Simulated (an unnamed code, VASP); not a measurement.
Ga5Sb5H18: VASP beside the unnamed code

```
CELL_PARAMETERS angstrom
16.20000 0.00000 0.00000
0.00000 16.30000 0.00000
0.00000 0.00000 16.60000
ATOMIC_POSITIONS crystal
Sb 0.51853 0.41249 0.60035
Sb 0.51852 0.60219 0.41408
Sb 0.35595 0.39757 0.39942
Sb 0.64921 0.38786 0.38989
Sb 0.67290 0.61423 0.61216
Ga 0.42717 0.51111 0.51091
Ga 0.57671 0.29262 0.50379
Ga 0.60361 0.71513 0.50124
Ga 0.57672 0.50386 0.29638
Ga 0.60361 0.50126 0.71124
H 0.44280 0.36437 0.65485
H 0.34085 0.54211 0.54136
H 0.44280 0.65769 0.36683
H 0.49906 0.25603 0.46020
H 0.64407 0.24065 0.54700
H 0.53822 0.76676 0.54794
H 0.67404 0.74946 0.44690
H 0.40468 0.33223 0.33524
H 0.28869 0.32715 0.43851
H 0.28869 0.43739 0.33030
H 0.70468 0.32468 0.32784
H 0.73360 0.43249 0.43372
H 0.49907 0.45947 0.26044
H 0.64408 0.54788 0.24534
H 0.53821 0.54883 0.76193
H 0.67405 0.44594 0.74496
H 0.73268 0.67545 0.67228
H 0.75429 0.56693 0.56571
```

Alike in both runs: functional PBE; k mesh 1 × 1 × 1; occupations gaussian, width 0.05 eV; no spin polarisation.

The unnamed code relaxed the structure, and its values are those at the end. VASP's run is a single point on that final structure, the one shown.

|  | VASP | unnamed code |
| --- | --- | --- |
| version | VASP 6.6.1 | unnamed code |
| potentials or method | VASP PAW PBE potentials, release 64 (Sb_d_GW, Ga_d, H) | scalar-relativistic, plane waves, PAW |
| plane-wave cutoff (eV) | 400 | 420 |
| valence electrons in the cell | 158 | 158 |

```tsv
	VASP	unnamed code	unnamed code less VASP
gap on the k mesh at the Fermi level (eV)	3.60	3.60	+0.001
rms of the force components (eV/Å)	0.011	0.007	-0.0047
```

With one functional, cell and mesh, what is left measures potentials, basis and numerics. The unnamed code's warnings: xc potential rough in thin density.

Neither program's run includes spin-orbit coupling.

Cost of the runs:

- unnamed code: 209 s of wall time on 4 threads of an Arm Neoverse V1, started by `dft run input.yaml --threads 4 --pin off --max-ram 11264MiB --backend cpu --events-out ev --progress --plain --runs-dir out`.

Each time is that of a single run on a shared host, so it is rough. The unnamed code's time covers its whole relaxation, of 15 steps. The unnamed code was a development build.
